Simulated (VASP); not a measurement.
Wanted: the native input for a VASP 6.6.1 run.

```
Task                   : single point
Functional             : r2SCAN
Potentials or basis    : VASP PAW PBE potentials, release 64 (C)
Cutoff                 : 520 eV
k mesh                 : 12 × 12 × 4
Occupations            : gaussian, width 0.05 eV
Spin                   : no spin polarisation
Dipole correction      : no
Further INCAR settings : ALGO = Normal; EDIFF = 1e-06; NBANDS = 26
```

Crystal: C.

```xyz
8
Lattice="2.5221 0.0000 0.0000 -1.2610 2.1842 0.0000 0.0000 0.0000 8.2371" Properties=species:S:1:pos:R:3 pbc="T T T"
C    -0.0349    0.0275    0.7453
C     0.0019   -0.0415    4.8834
C     0.0477   -0.0277    3.3475
C     0.0153   -0.0163    7.4645
C     0.0276    1.4859    1.2928
C     1.2740    0.7467    5.4008
C    -0.0190    1.4535    2.8464
C     1.2096    0.7404    6.9676
```

This cell differs from its parent crystal: atoms moved at random.

One way to write it, as run:

POSCAR

```
C
1.0
    2.5220988435      0.0000000000      0.0000000000
   -1.2610494217      2.1842016693      0.0000000000
    0.0000000000      0.0000000000      8.2371000000
C
8
Direct
   -0.0075453492      0.0126083826      0.0904834649
   -0.0087504146     -0.0190217532      0.5928514506
    0.0125722576     -0.0126897397      0.4063965108
    0.0023254009     -0.0074498299      0.9062053794
    0.3510839906      0.6802808860      0.1569529392
    0.6760493537      0.3418440742      0.6556718642
    0.3251777401      0.6654529317      0.3455597980
    0.6490870209      0.3389750484      0.8458785928
```

INCAR.step1

```
  PREC = Accurate
  ENCUT = 520
  ISMEAR = 0
  SIGMA = 0.05
  LREAL = False
  LASPH = True
  NELM = 80
  NBANDS = 26
  GGA = PE
  ALGO = Normal
  EDIFF = 1E-4
  LWAVE = True
  LCHARG = False
```

INCAR.step2

```
  PREC = Accurate
  ENCUT = 520
  EDIFF = 1E-6
  ISMEAR = 0
  SIGMA = 0.05
  LREAL = False
  LASPH = True
  NELM = 80
  ALGO = Normal
  ISIF = 2
  LWAVE = False
  LCHARG = True
  METAGGA = R2SCAN
  LMIXTAU = True
  LELF = True
  LVHAR = True
  NBANDS = 26
  ISTART = 1
```

KPOINTS

```
regular mesh
0
Gamma
  12 12 4
```

Potentials or basis: VASP PAW PBE potentials, release 64 (C).

Run with:

```console
$ cat potpaw_PBE.64/C/POTCAR > POTCAR
$ cp INCAR.step1 INCAR
$ mpirun -np 1 vasp_std > vasp.out
$ cp INCAR.step2 INCAR
$ mpirun -np 1 vasp_std > vasp.out
```

Results of the run:

- Pressure: 0.9 GPa
- Largest force: 2.884 eV/Å
- Band gap on the k mesh: 3.79 eV (least direct gap 4.12 eV)

Caveat: the cell differs from its parent crystal (atoms moved at random); the stress differs along the axes, from -3 to 8 GPa; the PAW data sets were made with another functional, which shifts forces and pressure a little.

It took 8.6 min on 1 thread of Intel(R) Xeon(R) 6975P-C (Granite Rapids) (shared host), peak memory 0.33 GiB.
